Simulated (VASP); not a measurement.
# Sn (I4_1/amd) in VASP: settings compared, part 2 of 2

VASP 6.6.1. Earlier steps stand in the parts before.

## Step 5: Single point, RPBE+D4

This run uses another cell than the first one, of 26.91 Å³/atom.

Input file INCAR:

```
SYSTEM = Sn
PREC = Accurate
ENCUT = 520
EDIFF = 1E-7
ISMEAR = -1
SIGMA = 0.05
LREAL = .False.
LASPH = .True.
NELM = 100
ALGO = Normal
ISIF = 2
LWAVE = .False.
LCHARG = .False.
GGA = RP
IVDW = 13
NBANDS = 21
```

Input file KPOINTS:

```
regular mesh
0
Gamma
  9 9 9
  0 0 0
```

Input file POSCAR:

```
Sn
1.0
   -2.9180191128      2.9180191128      1.5804651884
    2.9180191128     -2.9180191128      1.5804651884
    2.9180191128      2.9180191128     -1.5804651884
Sn
2
Direct
    0.0000000000      0.0000000000      0.0000000000
    0.7500000000      0.2500000000      0.5000000000
```

Potentials or basis: VASP PAW PBE potentials, release 64 (Sn_d).

Started as:

```console
$ cat potpaw_PBE.64/Sn_d/POTCAR > POTCAR
$ mpirun -np 1 vasp_std > vasp.out
```

OUTCAR:

```text
SYSTEM = Sn
   PREC = Accurate
   ENCUT = 520
   EDIFF = 1E-7
   ISMEAR = -1
   LREAL = .False.
   LASPH = .True.
   NELM = 100
   ISIF = 2
   GGA = RP
   IVDW = 13

 ion  position               nearest neighbor table
   1  0.000  0.000  0.000-   2 3.02   2 3.02   2 3.02   2 3.02
   2  0.750  0.250  0.500-   1 3.02   1 3.02   1 3.02   1 3.02

  LATTYP: Found a body centered tetragonal cell.
 ALAT       =     5.8360382256
 C/A-ratio  =     0.5416226307

  Lattice vectors:

 A1 = (  -2.9180191128,   2.9180191128,   1.5804651884)
 A2 = (   2.9180191128,  -2.9180191128,   1.5804651884)
 A3 = (   2.9180191128,   2.9180191128,  -1.5804651884)

Analysis of symmetry for initial positions (statically):
=====================================================================
 Subroutine PRICEL returns:
 Original cell was already a primitive cell.

 Routine SETGRP: Setting up the symmetry group for a
 body centered tetragonal supercell.

 Subroutine GETGRP returns: Found 16 space group operations
 (whereof  8 operations were pure point group operations)
 out of a pool of 16 trial point group operations.

The static configuration has the point symmetry D_2d.
 The point group associated with its full space group is D_4h.

Analysis of symmetry for dynamics (positions and initial velocities):
[... 159 lines left out ...]

 E-fermi :   8.2205     XC(G=0): -10.2628

 val. band max:        8.2009492464   @ k =  -0.2222   0.4444   0.2222
 cond. band min:       8.2322571316   @ k =  -0.4444   0.4444   0.0000
 fundamental gap:      0.0313078852
 Fermi energy:         8.2205080365

 k-point     1 :       0.0000    0.0000    0.0000
  band No.  band energies     occupation
      1     -13.5393      2.00000
      2     -13.4624      2.00000
      3     -13.4136      2.00000
      4     -13.4075      2.00000
      5     -13.2489      2.00000
      6     -13.2489      2.00000
[... 565 lines left out ...]
     20      19.0094      0.00000
     21      19.5984      0.00000

 [... further k-points ...]

------------------------ aborting loop because EDIFF is reached ----------------------------------------

  DFT-D4 for vdW energy calculation

  Edisp (eV):   -1.54943

  FORCE on cell =-STRESS in cart. coord.  units (eV):
  Direction    XX          YY          ZZ          XY          YZ          ZX
  --------------------------------------------------------------------------------------
  -------------------------------------------------------------------------------------
  Total      -0.00997    -0.00997    -0.01881     0.00000     0.00000     0.00000
  in kB      -0.29686    -0.29686    -0.55999     0.00000     0.00000     0.00000
  external pressure =       -0.38 kB  Pullay stress =        0.00 kB

 VOLUME and BASIS-vectors are now :
 -----------------------------------------------------------------------------
  energy-cutoff  :      520.00
  volume of cell :       53.83
      direct lattice vectors                 reciprocal lattice vectors
    -2.918019113  2.918019113  1.580465188     0.000000000  0.171349118  0.316362552
     2.918019113 -2.918019113  1.580465188     0.171349118  0.000000000  0.316362552
     2.918019113  2.918019113 -1.580465188     0.171349118  0.171349118  0.000000000

 POSITION                                       TOTAL-FORCE (eV/Angst)
 -----------------------------------------------------------------------------------
      0.00000      0.00000      0.00000         0.000000     -0.000000      0.000000
     -0.00000      2.91802      0.79023        -0.000000      0.000000     -0.000000
 -----------------------------------------------------------------------------------
    total drift:                               -0.000000      0.000000     -0.000000

  FREE ENERGIE OF THE ION-ELECTRON SYSTEM (eV)
  ---------------------------------------------------
  free  energy   TOTEN  =        -8.3579177953 eV

  energy  without entropy=       -8.3501037869  energy(sigma->0) =       -8.35401079
```

OSZICAR:

```text
N       E                     dE             d eps       ncg     rms          rms(c)
DAV:   1     0.225477099947E+03    0.22548E+03   -0.14394E+04  3196   0.209E+03
DAV:   2     0.164402330133E+02   -0.20904E+03   -0.20480E+03  3165   0.460E+02
DAV:   3    -0.607490947835E+01   -0.22515E+02   -0.22316E+02  3660   0.135E+02
DAV:   4    -0.678758741559E+01   -0.71268E+00   -0.71201E+00  3561   0.265E+01
DAV:   5    -0.681622104962E+01   -0.28634E-01   -0.28633E-01  4470   0.501E+00    0.247E+00
DAV:   6    -0.680848373629E+01    0.77373E-02   -0.26016E-02  4251   0.228E+00    0.142E+00
DAV:   7    -0.680832050424E+01    0.16323E-03   -0.18527E-02  4290   0.194E+00    0.160E-01
DAV:   8    -0.680848352336E+01   -0.16302E-03   -0.20682E-03  3884   0.576E-01    0.402E-02
DAV:   9    -0.680849333096E+01   -0.98076E-05   -0.68696E-05  4191   0.759E-02    0.134E-02
DAV:  10    -0.680849209130E+01    0.12397E-05   -0.10325E-05  4088   0.429E-02    0.150E-03
DAV:  11    -0.680849243855E+01   -0.34726E-06   -0.47627E-07  3638   0.871E-03    0.103E-03
DAV:  12    -0.680849208200E+01    0.35656E-06   -0.63701E-08  2304   0.311E-03    0.332E-04
DAV:  13    -0.680849215171E+01   -0.69711E-07   -0.10816E-08  1865   0.134E-03
   1 F= -.83579178E+01 E0= -.83540108E+01  d E =-.781401E-02
```

stdout:

```text
POSCAR found type information on POSCAR Sn
 POSCAR found :  1 types and       2 ions
 scaLAPACK will be used
 -----------------------------------------------------------------------------
|                                                                             |
|                                                                             |
|     You enforced a specific xc type in the INCAR file but a different       |
|     I HOPE YOU KNOW WHAT YOU ARE DOING!                                     |
|                                                                             |
 -----------------------------------------------------------------------------

 LDA part: xc-table for (Slater+PW92), standard interpolation
 POSCAR, INCAR and KPOINTS ok, starting setup
 FFT: planning ... GRIDC
 FFT: planning ... GRID_SOFT
 FFT: planning ... GRID
 WAVECAR not read
 entering main loop
```

Run time: 34 s. Hardware: 1 thread of Intel Xeon 6975P-C (Granite Rapids), shared host; peak memory 0.24 GiB.

Results:

```yaml
Free_energy: -8.3579 eV
Pressure: 0.0 GPa
Band_gap_on_the_k_mesh: zero (bands 14 and 15 overlap by 4.08 eV)
Dispersion_energy_per_atom: -0.775 eV
```

Levels at points of the mesh, in eV from the Fermi level:
```csv
k point,band 11,band 12,band 13,band 14,band 15,band 16,band 17,band 18
"(0.00, 0.00, 0.00)",-11.21,-3.64,-2.05,-2.05,2.88,6.22,6.22,7.00
```

Caveat: the PAW data sets were made with another functional, which shifts forces and pressure a little; spin-orbit coupling is left out, which moves the levels of the heavy elements.

## Step 6: The runs side by side

| level | cell | k mesh | cutoff (eV) | smearing | grid for exact exchange (PRECFOCK) | share of exact exchange | gap on the mesh (eV) | pressure (GPa) |
| --- | --- | --- | --- | --- | --- | --- | --- | --- |
| B3LYP+D3(BJ) | a = 4.455 Å, angles 97.4, 97.4, 137.9°, 2 atoms | 7 × 7 × 7 | 400 | gaussian 0.02 eV | Normal | 0.2 | none | -1.5 |
| RPBE+D3(BJ) | a = 4.140 Å, angles 97.1, 97.1, 138.7°, 2 atoms | 9 × 9 × 9 | 520 | fermi-dirac 0.05 eV | - | - | none | -0.1 |
| PBEsol+D4 | a = 4.383 Å, angles 97.3, 97.3, 138.2°, 2 atoms | 9 × 9 × 9 | 520 | fermi-dirac 0.05 eV | - | - | none | -0.1 |
| RPBE+D4 | a = 4.419 Å, angles 97.3, 97.3, 138.1°, 2 atoms | 9 × 9 × 9 | 520 | fermi-dirac 0.05 eV | - | - | none | 0.0 |

Alike in all rows: task single point; potentials or basis VASP PAW PBE potentials, release 64 (Sn_d); no spin polarisation.

Caveats: the PAW data sets were made with another functional, which shifts forces and pressure a little; spin-orbit coupling is left out, which moves the levels of the heavy elements; three body term missing (at least some runs); the dispersion term is far too large for a dense solid, which distorts pressure and volume (at least some runs).

Absolute energies hang on the potentials; compare differences alone.

The gap in the log of VASP goes by the Fermi energy; the results here count the filled bands.